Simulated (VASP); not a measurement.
# K (P6/mmm) in VASP: single point with PBEsol

Aim: the single point of K with PBEsol.

Program: VASP 6.6.1. These are calculated values, not measurements. Logs are shortened: lines on timing, memory, paths and dates and some standing lists are left out, and cuts for length are marked.

## Step 1: The cell of the first run

It takes space group P6/mmm (No. 191, hexagonal). The conventional cell has a = 3.940 Å, b = 3.940 Å, c = 3.645 Å, α = 90.00°, β = 90.00°, γ = 120.00°. Within 4.8 Å of K (site symmetry 6/mmm) lie 8 K at 3.64 to 3.94 Å.

This isn't the form of K at room conditions, which is bcc.

## Step 2: Single point, PBEsol

The input, INCAR:

```
  PREC = Accurate
  ENCUT = 500
  EDIFF = 1E-6
  ISMEAR = -1
  SIGMA = 0.08
  LREAL = F
  LASPH = T
  NELM = 120
  ALGO = Normal
  ISIF = 2
  LWAVE = F
  LCHARG = F
  GGA = PS
  NBANDS = 10
  GGA_COMPAT = F
```

The input, KPOINTS:

```
regular mesh
0
Gamma
  11 11 10
```

The input, POSCAR:

```
K
1.0
    3.9396907059      0.0000000000      0.0000000000
   -1.9698453529      3.4118722344      0.0000000000
    0.0000000000      0.0000000000      3.6447732101
K
1
Direct
    0.0000000000      0.0000000000      0.0000000000
```

Potentials or basis: VASP PAW PBE potentials, release 64 (K_sv).

Command:

```console
$ cat potpaw_PBE.64/K_sv/POTCAR > POTCAR
$ mpirun -np 1 vasp_std > vasp.out
```

OUTCAR:

```text
PREC = Accurate
   ENCUT = 500
   EDIFF = 1E-6
   ISMEAR = -1
   LREAL = F
   LASPH = T
   NELM = 120
   ISIF = 2
   GGA = PS

 ion  position               nearest neighbor table
   1  0.000  0.000  0.000-

  LATTYP: Found a hexagonal cell.
 ALAT       =     3.9396907059
 C/A-ratio  =     0.9251419673

  Lattice vectors:

 A1 = (   3.9396907059,   0.0000000000,   0.0000000000)
 A2 = (  -1.9698453529,   3.4118722344,   0.0000000000)
 A3 = (   0.0000000000,   0.0000000000,   3.6447732101)

Analysis of symmetry for initial positions (statically):
=====================================================================
 Subroutine PRICEL returns:
 Original cell was already a primitive cell.

 Routine SETGRP: Setting up the symmetry group for a
 hexagonal supercell.

 Subroutine GETGRP returns: Found 24 space group operations
 (whereof 24 operations were pure point group operations)
 out of a pool of 24 trial point group operations.

The static configuration has the point symmetry D_6h.

Analysis of symmetry for dynamics (positions and initial velocities):
=====================================================================
 Subroutine PRICEL returns:
 Original cell was already a primitive cell.

 Routine SETGRP: Setting up the symmetry group for a
 hexagonal supercell.

 Subroutine GETGRP returns: Found 24 space group operations
 (whereof 24 operations were pure point group operations)
 out of a pool of 24 trial point group operations.

The dynamic configuration has the point symmetry D_6h.

 Subroutine INISYM returns: Found 24 space group operations
 (whereof 24 operations are pure point group operations),
 and found     1 'primitive' translations

----------------------------------------------------------------------------------------

                                     Primitive cell

  volume of cell :      48.9920

  direct lattice vectors                    reciprocal lattice vectors
     3.939690706  0.000000000  0.000000000     0.253827032  0.146547105  0.000000000
    -1.969845353  3.411872234  0.000000000     0.000000000  0.293094211  0.000000000
     0.000000000  0.000000000  3.644773210     0.000000000  0.000000000  0.274365493

  length of vectors
     3.939690706  3.939690706  3.644773210     0.293094211  0.293094211  0.274365493

  position of ions in fractional coordinates (direct lattice)
     0.000000000  0.000000000  0.000000000

  ion indices of the primitive-cell ions
   primitive index   ion index
                 1           1

----------------------------------------------------------------------------------------

 KPOINTS: regular mesh

Automatic generation of k-mesh.
 Grid dimensions read from file:
 generate k-points for:   11   11   10

 Generating k-lattice:

  Cartesian coordinates                     Fractional coordinates (reciprocal lattice)
     0.023075185  0.013322464  0.000000000     0.090909091 -0.000000000  0.000000000
     0.000000000  0.026644928  0.000000000     0.000000000  0.090909091  0.000000000
     0.000000000  0.000000000  0.027436549     0.000000000  0.000000000  0.100000000

  Length of vectors
     0.026644928  0.026644928  0.027436549

  Shift w.r.t. Gamma in fractional coordinates (k-lattice)
     0.000000000  0.000000000  0.000000000

 Subroutine IBZKPT returns following result:
 ===========================================

 Found     96 irreducible k-points:

 Following reciprocal coordinates:
            Coordinates               Weight
  0.000000  0.000000  0.000000      1.000000
  0.090909  0.000000  0.000000      6.000000
  0.181818  0.000000  0.000000      6.000000
  0.272727  0.000000  0.000000      6.000000
  0.363636  0.000000  0.000000      6.000000
  0.454545  0.000000  0.000000      6.000000
[... 16 lines left out ...]
  0.090909  0.090909  0.100000     12.000000
  0.181818  0.090909  0.100000     24.000000
 [... further k-points ...]
   k-points           NKPTS =     96   k-points in BZ     NKDIM =     96   number of bands    NBANDS=     10
   number of dos      NEDOS =    301   number of ions     NIONS =      1
   total plane-waves  NPLWV =  25200
   dimension x,y,z NGX =    30 NGY =   30 NGZ =   28
   dimension x,y,z NGXF=    60 NGYF=   60 NGZF=   56
   ions per type =               1
   NGX,Y,Z   is equivalent  to a cutoff of  12.66, 12.66, 12.77 a.u.
   NGXF,Y,Z  is equivalent  to a cutoff of  25.32, 25.32, 25.54 a.u.
 SYSTEM =  unknown system
   PREC   = accura    normal or accurate (medium, high low for compatibility)
   ISTART =      0    job   : 0-new  1-cont  2-samecut
   ICHARG =      2    charge: 1-file 2-atom 10-const
   ISPIN  =      1    spin polarized calculation?
   LNONCOLLINEAR =      F non collinear calculations
   LSORBIT =      F    spin-orbit coupling
   LASPH  =      T    aspherical Exc in radial PAW
   ENCUT  =  500.0 eV  36.75 Ry    6.06 a.u.   7.18  7.18  6.65*2*pi/ulx,y,z
   NELM   =    120;   NELMIN=  2; NELMDL= -5     # of ELM steps
   EDIFF  = 0.1E-05   stopping-criterion for ELM
   LREAL  =      F    real-space projection
   EDIFFG = 0.1E-04   stopping-criterion for IOM
   NSW    =      0    number of steps for IOM
   IBRION =     -1    ionic relax: 0-MD 1-quasi-New 2-CG
   NFREE  =      0    steps in history (QN), initial steepest desc. (CG)
   ISIF   =      2    stress and relaxation
   ISYM   =      2    0-nonsym 1-usesym 2-fastsym
   POTIM  = 0.5000    time-step for ionic-motion
   TEBEG  =    0.0;   TEEND  =   0.0 temperature during run
   PSTRESS=    0.0 pullay stress
   NELECT =       9.0000    total number of electrons
   NUPDOWN=      -1.0000    fix difference up-down
   EMIN   =  10.00;   EMAX   =-10.00  energy-range for DOS
   EFERMI =   0.00;   METHOD = LEGACY
   ISMEAR =    -1;   SIGMA  =   0.08  broadening in eV -4-tet -1-fermi 0-gaus
   EFERMI_NEDOS =   21; number of points for ismear=-14 and -15
   IALGO  =     38    algorithm
   IMIX   =      4    mixing-type and parameters
     AMIX     =   0.40;   BMIX     =  1.00
     AMIX_MAG =   1.60;   BMIX_MAG =  1.00
  volume/ion in A,a.u.               =      48.99       330.61
  Fermi-wavevector in a.u.,A,eV,Ry     =   0.930637  1.758650 11.783817  0.866086
  Thomas-Fermi vector in A             =   2.057047
   LORBIT       =      0    0 simple, 1 ext, 2 COOP (PROOUT), +10 PAW based schemes
   GGA     = PS    functional components
   LHFCALC =     F    Hartree Fock is set to
   AEXX    =    0.0000 exact exchange contribution
   IVDW    =     0    specifies the selected vdW correction
   LEPSILON=     F    determine dielectric tensor
   LRPA    =     F    only Hartree local field effects (RPA)
 non-spin polarized calculation
  energy-cutoff  :      500.00
  volume of cell :       48.99
 maximum number of plane-waves:      1257
 NGX is ok and might be reduce to    30

 number of electron       9.0000000 magnetization

 Free energy of the ion-electron system (eV)
  ---------------------------------------------------
  ext. energy  EPLUGINS =         0.00000000
  ---------------------------------------------------
  free energy    TOTEN  =        -0.92608838 eV

  energy without entropy =       -0.91310919  energy(sigma->0) =       -0.91959878

 E-fermi :   0.9517     XC(G=0):  -6.8222

 val. band max:        0.9435839278   @ k =   0.3636   0.0909   0.2000
 cond. band min:       0.9623723122   @ k =   0.2727   0.0000   0.4000
 fundamental gap:      0.0187883843
 Fermi energy:         0.9516591939

 k-point     1 :       0.0000    0.0000    0.0000
  band No.  band energies     occupation
      1     -31.0799      2.00000
      2     -14.4991      2.00000
      3     -14.4991      2.00000
      4     -14.4644      2.00000
      5      -1.8344      2.00000
      6       3.8818      0.00000
      7       5.3720      0.00000
      8       5.3720      0.00000
      9       8.3696      0.00000
     10       8.3696      0.00000

 k-point     2 :       0.0909    0.0000    0.0000
  band No.  band energies     occupation
      1     -31.0777      2.00000
      2     -14.5238      2.00000
      3     -14.5045      2.00000
      4     -14.4619      2.00000
      5      -1.7002      2.00000
      6       3.9332      0.00000
      7       5.0219      0.00000
      8       5.4899      0.00000
      9       8.0002      0.00000
     10       8.3373      0.00000

 k-point     3 :       0.1818    0.0000    0.0000
  band No.  band energies     occupation
      1     -31.0718      2.00000
      2     -14.5890      2.00000
      3     -14.5189      2.00000
      4     -14.4551      2.00000
      5      -1.3113      2.00000
      6       4.0544      0.00000
      7       4.2855      0.00000
      8       5.8356      0.00000
      9       7.4243      0.00000
     10       8.2528      0.00000

 k-point     4 :       0.2727    0.0000    0.0000
  band No.  band energies     occupation
      1     -31.0641      2.00000
      2     -14.6726      2.00000
      3     -14.5376      2.00000
      4     -14.4462      2.00000
      5      -0.7054      2.00000
      6       3.4837      0.00000
      7       4.1528      0.00000
      8       6.3844      0.00000
      9       6.9410      0.00000
     10       8.1467      0.00000
[... 222 lines left out ...]
 k-point    22 :       0.4545    0.0000    0.1000
  band No.  band energies     occupation
      1     -31.0497      2.00000
      2     -14.7857      2.00000
      3     -14.5609      2.00000
      4     -14.4692      2.00000
      5       0.9956      0.73223
      6       1.9384      0.00001
      7       4.1677      0.00000
      8       6.1841      0.00000
      9       7.2387      0.00000
     10       8.2449      0.00000

 k-point    23 :       0.0909    0.0909    0.1000
  band No.  band energies     occupation
      1     -31.0705      2.00000
      2     -14.5635      2.00000
      3     -14.5124      2.00000
      4     -14.4953      2.00000
      5      -1.3034      2.00000
      6       4.0367      0.00000
      7       4.5722      0.00000
      8       5.7513      0.00000
      9       7.1823      0.00000
     10       7.9286      0.00000

 k-point    24 :       0.1818    0.0909    0.1000
  band No.  band energies     occupation
      1     -31.0637      2.00000
      2     -14.6334      2.00000
      3     -14.5325      2.00000
      4     -14.4868      2.00000
      5      -0.8125      2.00000
      6       3.8679      0.00000
      7       4.1919      0.00000
      8       6.0548      0.00000
      9       6.7825      0.00000
     10       7.7660      0.00000

 [... further k-points ...]

------------------------ aborting loop because EDIFF is reached ----------------------------------------

  FORCE on cell =-STRESS in cart. coord.  units (eV):
  Direction    XX          YY          ZZ          XY          YZ          ZX
  --------------------------------------------------------------------------------------
  -------------------------------------------------------------------------------------
  Total        0.8582917      0.8582917      0.8579499      0.0000000      0.0000000     -0.0000000
  in kB       28.0685570     28.0685570     28.0573788      0.0000000      0.0000000     -0.0000000
  external PRESSURE =      28.0648309 kB  Pullay stress =       0.0000000 kB

 VOLUME and BASIS-vectors are now :
 -----------------------------------------------------------------------------
  energy-cutoff  :      500.00
  volume of cell :       48.99
      direct lattice vectors                 reciprocal lattice vectors
     3.939690706  0.000000000  0.000000000     0.253827032  0.146547105  0.000000000
    -1.969845353  3.411872234  0.000000000     0.000000000  0.293094211  0.000000000
     0.000000000  0.000000000  3.644773210     0.000000000  0.000000000  0.274365493

 POSITION                                       TOTAL-FORCE (eV/Angst)
 -----------------------------------------------------------------------------------
      0.00000      0.00000      0.00000         0.000000      0.000000      0.000000
 -----------------------------------------------------------------------------------
    total drift:                                0.000000      0.000000     -0.000000

  FREE ENERGIE OF THE ION-ELECTRON SYSTEM (eV)
  ---------------------------------------------------
  free  energy   TOTEN  =        -0.9260883769 eV

  energy  without entropy=       -0.9131091851  energy(sigma->0) =       -0.91959878
```

Wall time 30 s (1 thread of Intel Xeon 8481C, shared host); peak memory 0.18 GiB.

Results:

| Item | Value |
| --- | --- |
| Free energy | -0.9261 eV |
| Pressure | 2.8 GPa |
| Band gap on the k mesh | zero (an odd number of electrons rules out a gap without spin polarisation) |

Caveat: the PAW data sets were made with another functional, which shifts forces and pressure a little.
